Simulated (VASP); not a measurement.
Here is a VASP 6.6.1 calculation.

File INCAR:

```
ALGO = Normal
EDIFF = 1E-6
EDIFFG = -0.02
ENCUT = 520
GGA = PE
IBRION = 2
ISIF = 2
ISMEAR = -1
LASPH = True
LCHARG = False
LREAL = False
LWAVE = False
NELM = 100
NSW = 80
PREC = Accurate
SIGMA = 0.01
```

File KPOINTS:

```
k-points
0
Gamma
  9 9 5
```

POSCAR

```
CdS
1.0
    4.1688380995      0.0000000000      0.0000000000
   -2.0844190498      3.6103196984      0.0000000000
    0.0000000000      0.0000000000      6.7796174100
Cd S
2 2
Direct
    0.6666666667      0.3333333333      0.5002243700
    0.3333333333      0.6666666667      0.0002243700
    0.6666666667      0.3333333333      0.8767756300
    0.3333333333      0.6666666667      0.3767756300
```

Potentials or basis: VASP PAW PBE potentials, release 64 (Cd, S).

Run with:

```sh
$ cat potpaw_PBE.64/Cd/POTCAR potpaw_PBE.64/S/POTCAR > POTCAR
$ mpirun -np 1 vasp_std > vasp.out
```

Task: Predict the band gap on the k mesh.

Result: 1.16 eV.

Forces in eV/Å, atoms in the order of the input:
```
Cd   0.000  0.000 -0.003
Cd   0.000  0.000 -0.003
S    0.000  0.000  0.003
S    0.000  0.000  0.003
```

Caveat: the relaxation stopped at its first step, so nothing moved.

Time and hardware: the PBE relaxation behind this (4 atoms in its input) took 45 s of wall time on one MPI rank of Intel Xeon Platinum 8488C (Sapphire Rapids). The host was shared, so the time is rough.
